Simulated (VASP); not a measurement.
# Si12N16O (a cell with a defect): single point with PBE

The system is Si12N16O (a cell with a defect).

```
Si N O
1.0
     7.66339    0.00000    0.00000
    -3.83169    6.63669    0.00000
     0.00000    0.00000    5.85228
Si N O
12 16 1
Direct
  0.23544 0.83473 0.37828
  0.40716 0.23453 0.12562
  0.83498 0.59820 0.13350
  0.17466 0.40683 0.37347
  0.58493 0.76123 0.36113
  0.76784 0.17703 0.12681
  0.24698 0.82732 0.87755
  0.42051 0.25030 0.62750
  0.84013 0.64452 0.64430
  0.18423 0.42184 0.87411
  0.64494 0.79206 0.84577
  0.77079 0.18674 0.62780
  0.32642 0.66844 0.35806
  0.66851 0.33769 0.13855
  0.97468 0.68403 0.38496
  0.30683 0.97548 0.12651
  0.67585 0.70249 0.11733
  0.32054 0.29067 0.37275
  0.03206 0.32875 0.12404
  0.70137 0.03022 0.37752
  0.35617 0.67823 0.86991
  0.67944 0.35201 0.63288
  0.98702 0.64278 0.89398
  0.31199 0.97971 0.62819
  0.60391 0.63685 0.59401
  0.32977 0.30144 0.87887
  0.03576 0.33620 0.62419
  0.68880 0.04164 0.87579
  0.89548 0.88267 0.75210
```

```
Program             : VASP 6.6.1
Task                : single point
Functional          : PBE
Potentials or basis : VASP PAW PBE potentials, release 64 (Si, N, O)
Cutoff              : 520 eV
k mesh              : 1 × 1 × 1, shifted
Occupations         : fermi-dirac, width 0.01 eV
Spin                : no spin polarisation
```

```json
{"Largest force": "0.171 eV/Å"}
```

Forces on the atoms (eV/Å):
```
Si  -0.094 -0.128  0.002
Si  -0.012  0.097 -0.030
Si   0.004 -0.010  0.040
Si  -0.035  0.019  0.030
Si   0.023 -0.090  0.027
Si   0.073  0.093 -0.026
Si  -0.103 -0.107  0.059
Si  -0.033  0.070 -0.026
Si   0.104 -0.037 -0.033
Si  -0.008 -0.001 -0.018
Si   0.004 -0.082  0.049
Si   0.122  0.088 -0.050
N   -0.058  0.020  0.067
N   -0.008 -0.009 -0.042
N    0.084  0.102 -0.037
N    0.039 -0.048 -0.042
N   -0.014 -0.007  0.000
N    0.032  0.010 -0.026
N   -0.090 -0.097  0.028
N   -0.052  0.057  0.007
N   -0.037 -0.021  0.083
N    0.018 -0.013 -0.090
N    0.120  0.099 -0.072
N    0.019 -0.095 -0.023
N   -0.056  0.048 -0.034
N    0.019 -0.013  0.015
N   -0.050 -0.084  0.051
N   -0.013  0.118  0.050
O    0.001  0.021  0.040
```

Levels at points of the mesh, in eV from the Fermi level:
```tsv
k point	band 64	band 65	band 66	band 67	band 68	band 69	band 70	band 71	band 72	band 73
(0.25, 0.25, 0.25)	-1.55	-1.29	-1.11	-0.93	-0.35	3.85	4.19	4.26	4.57	4.68
```

It took 11 min on 1 thread of Intel Xeon 8259CL (shared host), peak memory 0.47 GiB.

Caveat: the cell carries a net charge on a neutralising background, which shifts energy and pressure; the cell is charged against a uniform background, so pressure and absolute levels hang on convention.
